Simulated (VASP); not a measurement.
A run of VASP 6.6.1:

Contents of INCAR:

```
SYSTEM = K
PREC = Accurate
ENCUT = 520
EDIFF = 1E-6
ISMEAR = -1
SIGMA = 0.1
LREAL = .FALSE.
LASPH = .TRUE.
NELM = 100
ALGO = Normal
ISIF = 2
LWAVE = .FALSE.
LCHARG = .TRUE.
GGA = PS
LELF = .TRUE.
LVHAR = .TRUE.
NBANDS = 16
```

The input KPOINTS:

```
Automatic mesh
0
G
  9 9 5
  0 0 0
```

Contents of POSCAR:

```
K
1.0
    4.7623960200      0.1190599005      0.0000000000
   -2.2780891115      4.0648259898      0.0000000000
    0.0000000000      0.0000000000      7.8299713200
K
2
Direct
    0.3333333333      0.6666666667      0.2500000000
    0.6666666667      0.3333333333      0.7500000000
```

Potentials or basis: VASP PAW PBE potentials, release 64 (K_sv).

Launch:

```console
$ cat potpaw_PBE.64/K_sv/POTCAR > POTCAR
$ mpirun -np 1 vasp_std > vasp.out
```

Hardware: 1 thread of Intel Xeon 8259CL (shared host).

Q: How long does it take, and how much memory?

A: Run time: 3.5 min on 1 thread of Intel Xeon 8259CL, with other jobs on the host, peak memory 0.42 GiB. Counts: scf iterations 11, k points 123.
